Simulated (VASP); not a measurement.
# BiB (anti NiAs type) (P6_3/mmc) in VASP: notebook

Runs on BiB (anti NiAs type). Level: PBE. Tasks: single point.

All numbers are computed with VASP 6.6.1; they aren't measurements. Logs are shortened: lines on timing, memory, paths and dates and some standing lists are left out, and cuts for length are marked.

**1. The cell of the first run**

Symmetry: P6_3/mmc, No. 194, hexagonal system. The conventional cell has a = 2.799 Å, b = 2.799 Å, c = 5.371 Å, α = 90.00°, β = 90.00°, γ = 120.00°. Within 2.8 Å of Bi (site symmetry -3m) lie 6 B at 2.10 Å and 8 Bi at 2.69 to 2.80 Å. Within 2.8 Å of B (site symmetry -6m2) lie 6 Bi at 2.10 Å and 6 B at 2.80 Å.

**2. Single point, PBE**

File INCAR:

```
SYSTEM = BiB
PREC = Accurate ; ENCUT = 520
EDIFF = 1E-6 ; ISMEAR = -1
SIGMA = 0.1 ; LREAL = .FALSE.
LASPH = .TRUE. ; NELM = 100
ALGO = Normal ; ISIF = 2
LWAVE = .FALSE. ; LCHARG = .FALSE.
GGA = PE ; NBANDS = 26
```

File KPOINTS:

```
Automatic mesh
0
G
  11 11 7
  0 0 0
```

File POSCAR:

```
BiB
1.0
    2.7989871728      0.0000000000      0.0000000000
   -1.3994935864      2.4239939965      0.0000000000
    0.0000000000      0.0000000000      5.3711320913
Bi B
2 2
Direct
    0.0000000000      0.0000000000      0.0000000000
    0.0000000000      0.0000000000      0.5000000000
    0.3333333333      0.6666666667      0.2500000000
    0.6666666667      0.3333333333      0.7500000000
```

Potentials or basis: VASP PAW PBE potentials, release 64 (Bi_d, B).

The run is started by

```bash
> cat potpaw_PBE.64/Bi_d/POTCAR potpaw_PBE.64/B/POTCAR > POTCAR
> mpirun -np 1 vasp_std > vasp.out
```

OUTCAR:

```text
SYSTEM = BiB
   PREC = Accurate
   ENCUT = 520
   EDIFF = 1E-6
   ISMEAR = -1
   LREAL = .FALSE.
   LASPH = .TRUE.
   NELM = 100
   ISIF = 2
   GGA = PE

 ion  position               nearest neighbor table
   1  0.000  0.000  0.000-   3 2.10   4 2.10   3 2.10   4 2.10   4 2.10   3 2.10   2 2.69   2 2.69
                             2 3.88   2 3.88   2 3.88   2 3.88   2 3.88   2 3.88   2 3.88   2 3.88
   2  0.000  0.000  0.500-   3 2.10   4 2.10   3 2.10   4 2.10   4 2.10   3 2.10   1 2.69   1 2.69
                             1 3.88   1 3.88   1 3.88   1 3.88   1 3.88   1 3.88   1 3.88   1 3.88
   3  0.333  0.667  0.250-   1 2.10   2 2.10   1 2.10   2 2.10   1 2.10   2 2.10
   4  0.667  0.333  0.750-   1 2.10   2 2.10   1 2.10   2 2.10   1 2.10   2 2.10

  LATTYP: Found a hexagonal cell.
 ALAT       =     2.7989871728
 C/A-ratio  =     1.9189555935

  Lattice vectors:

 A1 = (   2.7989871728,   0.0000000000,   0.0000000000)
 A2 = (  -1.3994935864,   2.4239939965,   0.0000000000)
 A3 = (   0.0000000000,   0.0000000000,   5.3711320913)

Analysis of symmetry for initial positions (statically):
=====================================================================
 Subroutine PRICEL returns:
 Original cell was already a primitive cell.

 Routine SETGRP: Setting up the symmetry group for a
 hexagonal supercell.

 Subroutine GETGRP returns: Found 24 space group operations
 (whereof 12 operations were pure point group operations)
 out of a pool of 24 trial point group operations.

The static configuration has the point symmetry D_3d.
 The point group associated with its full space group is D_6h.

Analysis of symmetry for dynamics (positions and initial velocities):
=====================================================================
 Subroutine PRICEL returns:
 Original cell was already a primitive cell.

 Routine SETGRP: Setting up the symmetry group for a
 hexagonal supercell.

 Subroutine GETGRP returns: Found 24 space group operations
 (whereof 12 operations were pure point group operations)
 out of a pool of 24 trial point group operations.

The dynamic configuration has the point symmetry D_3d.
 The point group associated with its full space group is D_6h.

 Subroutine INISYM returns: Found 24 space group operations
 (whereof 12 operations are pure point group operations),
 and found     1 'primitive' translations

----------------------------------------------------------------------------------------
[... 96 lines left out ...]
   NELM   =    100;   NELMIN=  2; NELMDL= -5     # of ELM steps
   EDIFF  = 0.1E-05   stopping-criterion for ELM
   LREAL  =      F    real-space projection
   EDIFFG = 0.1E-04   stopping-criterion for IOM
   NSW    =      0    number of steps for IOM
   IBRION =     -1    ionic relax: 0-MD 1-quasi-New 2-CG
   NFREE  =      0    steps in history (QN), initial steepest desc. (CG)
   ISIF   =      2    stress and relaxation
   ISYM   =      2    0-nonsym 1-usesym 2-fastsym
   POTIM  = 0.5000    time-step for ionic-motion
   TEBEG  =    0.0;   TEEND  =   0.0 temperature during run
   PSTRESS=    0.0 pullay stress
   NELECT =      36.0000    total number of electrons
   NUPDOWN=      -1.0000    fix difference up-down
   EMIN   =  10.00;   EMAX   =-10.00  energy-range for DOS
   EFERMI =   0.00;   METHOD = LEGACY
   ISMEAR =    -1;   SIGMA  =   0.10  broadening in eV -4-tet -1-fermi 0-gaus
   EFERMI_NEDOS =   21; number of points for ismear=-14 and -15
   IALGO  =     38    algorithm
   IMIX   =      4    mixing-type and parameters
     AMIX     =   0.40;   BMIX     =  1.00
     AMIX_MAG =   1.60;   BMIX_MAG =  1.00
  volume/ion in A,a.u.               =       9.11        61.48
  Fermi-wavevector in a.u.,A,eV,Ry     =   1.630458  3.081119 36.169629  2.658393
  Thomas-Fermi vector in A             =   2.722756
   LORBIT       =      0    0 simple, 1 ext, 2 COOP (PROOUT), +10 PAW based schemes
   GGA     = PE    functional components
   LHFCALC =     F    Hartree Fock is set to
   AEXX    =    0.0000 exact exchange contribution
   IVDW    =     0    specifies the selected vdW correction
   LEPSILON=     F    determine dielectric tensor
   LRPA    =     F    only Hartree local field effects (RPA)
 non-spin polarized calculation
  energy-cutoff  :      520.00
  volume of cell :       36.44
 maximum number of plane-waves:       995
 NGX is ok and might be reduce to    24

 number of electron      36.0000006 magnetization

 Free energy of the ion-electron system (eV)
  ---------------------------------------------------
  ext. energy  EPLUGINS =         0.00000000
  ---------------------------------------------------
  free energy    TOTEN  =         2.45664923 eV

  energy without entropy =        2.49909515  energy(sigma->0) =        2.47787219

 E-fermi :  20.5567     XC(G=0): -14.6230

 val. band max:       20.4951325951   @ k =   0.3636   0.0909   0.4286
 cond. band min:      20.5641486459   @ k =   0.4545   0.0000   0.2857
 fundamental gap:      0.0690160509
 Fermi energy:        20.5566611016

 k-point     1 :       0.0000    0.0000    0.0000
  band No.  band energies     occupation
      1      -5.6601      2.00000
      2      -4.8714      2.00000
      3      -4.8714      2.00000
      4      -4.7076      2.00000
      5      -4.6937      2.00000
      6      -4.6937      2.00000
[... 685 lines left out ...]
     25      29.7981      0.00000
     26      31.0996      0.00000

 [... further k-points ...]

------------------------ aborting loop because EDIFF is reached ----------------------------------------

  FORCE on cell =-STRESS in cart. coord.  units (eV):
  Direction    XX          YY          ZZ          XY          YZ          ZX
  --------------------------------------------------------------------------------------
  -------------------------------------------------------------------------------------
  Total       65.8483945     65.8483945     65.8063285     -0.0000000      0.0000000      0.0000000
  in kB     2895.0594874   2895.0594874   2893.2100345     -0.0000000      0.0000000      0.0000000
  external PRESSURE =    2894.4430031 kB  Pullay stress =       0.0000000 kB

 VOLUME and BASIS-vectors are now :
 -----------------------------------------------------------------------------
  energy-cutoff  :      520.00
  volume of cell :       36.44
      direct lattice vectors                 reciprocal lattice vectors
     2.798987173  0.000000000  0.000000000     0.357272091  0.206271138  0.000000000
    -1.399493586  2.423993997  0.000000000     0.000000000  0.412542276  0.000000000
     0.000000000  0.000000000  5.371132091     0.000000000  0.000000000  0.186180489

 POSITION                                       TOTAL-FORCE (eV/Angst)
 -----------------------------------------------------------------------------------
      0.00000      0.00000      0.00000         0.000000      0.000000     -0.000000
      0.00000      0.00000      2.68557         0.000000      0.000000     -0.000000
     -0.00000      1.61600      1.34278        -0.000000      0.000000      0.000000
      1.39949      0.80800      4.02835         0.000000     -0.000000      0.000000
 -----------------------------------------------------------------------------------
    total drift:                               -0.000000      0.000000      0.000000

  FREE ENERGIE OF THE ION-ELECTRON SYSTEM (eV)
  ---------------------------------------------------
  free  energy   TOTEN  =         2.4566492275 eV

  energy  without entropy=        2.4990951466  energy(sigma->0) =        2.47787219
```

OSZICAR:

```text
N       E                     dE             d eps       ncg     rms          rms(c)
DAV:   1     0.389699035309E+03    0.38970E+03   -0.18209E+04  3496   0.206E+03
DAV:   2     0.314827498280E+02   -0.35822E+03   -0.34723E+03  3438   0.494E+02
DAV:   3    -0.697869978515E+00   -0.32181E+02   -0.31388E+02  3930   0.154E+02
DAV:   4    -0.165903362231E+01   -0.96116E+00   -0.95717E+00  4086   0.260E+01
DAV:   5    -0.169173504710E+01   -0.32701E-01   -0.32687E-01  4880   0.460E+00    0.957E+00
DAV:   6     0.197175024477E+01    0.36635E+01   -0.54864E+00  4610   0.283E+01    0.380E+00
DAV:   7     0.239543814666E+01    0.42369E+00   -0.14622E+00  5110   0.836E+00    0.153E+00
DAV:   8     0.245427249395E+01    0.58834E-01   -0.10099E-01  4552   0.399E+00    0.234E-01
DAV:   9     0.245652087472E+01    0.22484E-02   -0.86531E-03  4770   0.152E+00    0.762E-02
DAV:  10     0.245662890899E+01    0.10803E-03   -0.89043E-04  4940   0.280E-01    0.321E-02
DAV:  11     0.245664202305E+01    0.13114E-04   -0.13602E-04  4608   0.150E-01    0.118E-02
DAV:  12     0.245664881267E+01    0.67896E-05   -0.10501E-05  4018   0.319E-02    0.198E-03
DAV:  13     0.245664922749E+01    0.41482E-06   -0.92327E-07  2150   0.765E-03
   1 F= 0.24566492E+01 E0= 0.24778722E+01  d E =-.424459E-01
```

stdout:

```text
POSCAR found type information on POSCAR BiB
 POSCAR found :  2 types and       4 ions
 scaLAPACK will be used
 LDA part: xc-table for (Slater+PW92), standard interpolation
 POSCAR, INCAR and KPOINTS ok, starting setup
 FFT: planning ... GRIDC
 FFT: planning ... GRID_SOFT
 FFT: planning ... GRID
 WAVECAR not read
 entering main loop
```

It took 40 s on 1 thread of Intel Xeon 8481C, shared host; peak memory 0.19 GiB.

Results:

```
Free energy            : 2.4566 eV
Pressure               : 289.4 GPa
Band gap on the k mesh : zero (bands 18 and 19 overlap by 5.69 eV)
```

Caveat: the cell stands under pressure; spin-orbit coupling is left out, which moves the levels of the heavy elements.

**3. Single point, PBE**

File INCAR:

```
SYSTEM = BiB
  PREC = Accurate
  ENCUT = 520
  EDIFF = 1E-6
  ISMEAR = -1
  SIGMA = 0.1
  LREAL = .FALSE.
  LASPH = .TRUE.
  NELM = 60
  ALGO = Normal
  ISIF = 2
  LWAVE = .FALSE.
  LCHARG = .FALSE.
  GGA = PE
  NBANDS = 26
```

KPOINTS is that of step 2.

POSCAR: that of step 2 with these lines changed.

```diff
@@ -3,3 +3,3 @@
     2.7989871728      0.0000000000      0.0000000000
-   -1.3994935864      2.4239939965      0.0000000000
+   -1.3994935864      2.4239939966      0.0000000000
     0.0000000000      0.0000000000      5.3711320913
```

Potentials or basis: VASP PAW PBE potentials, release 64 (Bi_d, B).

The run is started by

```bash
> cat potpaw_PBE.64/Bi_d/POTCAR potpaw_PBE.64/B/POTCAR > POTCAR
> mpirun -np 1 vasp_std > vasp.out
```

Wall time 32 s (1 thread of Intel Xeon 8481C, shared host); peak memory 0.19 GiB.

It converged, with:

| Property | Result |
| --- | --- |
| Free energy | 2.4566 eV |
| Pressure | 289.4 GPa |
| Band gap on the k mesh | zero (bands 18 and 19 overlap by 5.69 eV) |

Stress tensor (GPa, compression positive):
```
289.51   0.00   0.00
  0.00 289.51   0.00
  0.00   0.00 289.32
```

Levels at points of the mesh, in eV from the Fermi level:
```tsv
k point	band 14	band 15	band 16	band 17	band 18	band 19	band 20	band 21	band 22	band 23
(0.00, 0.00, 0.00)	-4.54	-0.59	-0.59	2.35	2.35	4.20	5.15	6.55	6.55	6.80
```

Caveat: the cell stands under pressure; spin-orbit coupling is left out, which moves the levels of the heavy elements.

The gap in the log of VASP goes by the Fermi energy; the results here count the filled bands.